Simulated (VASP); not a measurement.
Ga:

```
Ga
1.0
     2.76603    0.00000    0.00000
     0.00000    2.76603    0.00000
     0.00000    0.00000    2.76603
Ga
1
Direct
  0.00000 0.00000 0.00000
```

This isn't the form of Ga at room conditions, which is orthorhombic.

| Property | Result |
| --- | --- |
| Program | VASP 6.6.1 |
| Task | relaxation of cell and atoms |
| Functional | LDA |
| Potentials or basis | VASP PAW LDA potentials, release 64 (Ga_d) |
| Cutoff | 500 eV |
| k mesh | 11 × 11 × 11 |
| Occupations | fermi-dirac, width 0.1 eV |
| Spin | no spin polarisation |

At the start: pressure -6.3 GPa; volume 21.16 Å³/atom.

**Question.** Where does the relaxation end?

**Answer.** Over 12 steps the energy falls by 69.3 meV/atom and the volume is 18.15 Å³/atom (-14.3 %); space group Pm-3m (No. 221, to 0.1 Å) before and after.

The path:
| step | energy change (eV) | largest force (eV/Å) | pressure (GPa) | volume (Å³) |
| --- | --- | --- | --- | --- |
| 1 | 0.0000 | 0.0000 | -6.32 | 21.16 |
| 2 | -0.0660 | 0.0000 | -1.54 | 18.71 |
| 3 | -0.0691 | 0.0000 | -0.44 | 18.26 |
| 4 | -0.0693 | 0.0000 | 0.32 | 18.09 |
| 5 | -0.0693 | 0.0000 | -0.23 | 18.16 |
| 6 | -0.0693 | 0.0000 | -0.11 | 18.16 |
| 7 | -0.0693 | 0.0000 | -0.11 | 18.15 |
| 8 | -0.0693 | 0.0000 | -0.11 | 18.15 |
| 9 | -0.0693 | 0.0000 | -0.11 | 18.15 |
| 10 | -0.0693 | 0.0000 | -0.10 | 18.15 |
| 11 | -0.0693 | 0.0000 | -0.09 | 18.15 |
| 12 | -0.0693 | 0.0000 | -0.07 | 18.15 |

Final structure:
```
Ga
1.0
     2.62777    0.00000    0.00000
     0.00000    2.62777    0.00000
     0.00000    0.00000    2.62777
Ga
1
Direct
  0.00000 0.00000 0.00000
```

Run time: the LDA cell relaxation behind this needed 87 s on one MPI rank of Intel Xeon (Emerald Rapids). Launch command: `mpirun -np 1 vasp_std > vasp.out`. The host was shared with other jobs.
